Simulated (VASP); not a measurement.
**Mo: single point with PBE**

Mo:

```
Mo
1.0
    -1.58054    1.58054    1.58054
     1.58054   -1.58054    1.58054
     1.58054    1.58054   -1.58054
Mo
1
Direct
  0.00000 0.00000 0.00000
```

```
Program                : VASP 6.6.1
Task                   : single point
Functional             : PBE
Potentials or basis    : VASP PAW PBE potentials, release 64 (Mo_sv)
Cutoff                 : 500 eV
k mesh                 : 48 × 48 × 48
Occupations            : fermi-dirac, width 0.0612256 eV
Spin                   : no spin polarisation
Dipole correction      : no
Further INCAR settings : ALGO = Normal; EDIFF = 1e-06; NBANDS = 13
```

| Property | Result |
| --- | --- |
| Pressure | 0.5 GPa |
| Band gap on the k mesh | zero (bands 7 and 8 overlap by 5.27 eV) |

Levels at points of the mesh, in eV from the Fermi level:
| k point | band 5 | band 6 | band 7 | band 8 | band 9 | band 10 |
| --- | --- | --- | --- | --- | --- | --- |
| (0.00, 0.00, 0.00) | -7.21 | -1.36 | -1.36 | -1.36 | 1.63 | 1.63 |
| (0.50, 0.00, 0.00) | -5.27 | -3.37 | 1.58 | 1.65 | 2.27 | 4.66 |
| (0.50, 0.50, 0.50) | -5.37 | -5.37 | 3.91 | 3.91 | 3.91 | 8.97 |

Wall time 8.6 min on 1 thread of Oxide Virtual Turin-like Processor, on a shared host, peak memory 0.53 GiB.
